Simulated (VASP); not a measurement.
Si: single point with LDA

Si:

```
Si
1.0
    -3.30127    3.30127    2.09920
     3.30127   -3.30127    2.09920
     3.30127    3.30127   -2.09920
Si
4
Direct
  0.17884 0.17884 0.35769
  0.82116 0.82116 0.64231
  0.17884 0.82116 0.00000
  0.82116 0.17884 0.00000
```

This cell differs from its parent crystal: strain +0.1000 x Voigt [0, 0, 1, 0, 0, 0].

```yaml
Program: VASP 6.6.1
Task: single point
Functional: LDA
Potentials_or_basis: VASP PAW LDA potentials, release 64 (Si)
Cutoff: 520 eV
k_mesh: 10 × 10 × 10
Occupations: gaussian, width 0.03 eV
Spin: no spin polarisation
```

```yaml
Pressure: -6.4 GPa
Largest_force: 0.678 eV/Å
Band_gap_on_the_k_mesh: zero (bands 8 and 9 overlap by 0.21 eV)
```

Forces on the atoms (eV/Å):
```
Si   0.479  0.479  0.000
Si  -0.479 -0.479  0.000
Si  -0.479  0.479  0.000
Si   0.479 -0.479  0.000
```

Stress tensor (GPa, compression positive):
```
 -2.02   0.00   0.00
  0.00  -2.02   0.00
  0.00   0.00 -15.11
```

Levels at points of the mesh, in eV from the Fermi level:
| k point | band 4 | band 5 | band 6 | band 7 | band 8 | band 9 | band 10 | band 11 | band 12 | band 13 |
| --- | --- | --- | --- | --- | --- | --- | --- | --- | --- | --- |
| (0.00, 0.00, 0.00) | -5.34 | -3.45 | -1.59 | -1.59 | -0.64 | 0.88 | 1.15 | 1.15 | 2.73 | 2.73 |
| (0.50, 0.00, 0.00) | -5.54 | -3.90 | -3.16 | -2.20 | -0.91 | 1.10 | 2.71 | 3.25 | 3.65 | 4.49 |
| (0.50, 0.50, 0.00) | -4.83 | -2.39 | -2.22 | -1.76 | -1.22 | 0.84 | 1.38 | 2.03 | 4.06 | 4.25 |
| (0.50, 0.50, 0.50) | -4.54 | -3.22 | -0.41 | -0.15 | 0.20 | 0.20 | 1.90 | 4.05 | 4.05 | 4.35 |

It took 69 s on 1 thread of Intel(R) Xeon(R) 6975P-C (Granite Rapids), on a shared host, peak memory 0.25 GiB.

Caveat: the cell differs from its parent crystal (strain +0.1000 x Voigt [0, 0, 1, 0, 0, 0]); the stress differs along the axes, from -15 to -2 GPa; semilocal functionals underestimate gaps, and a narrow one can read as zero.
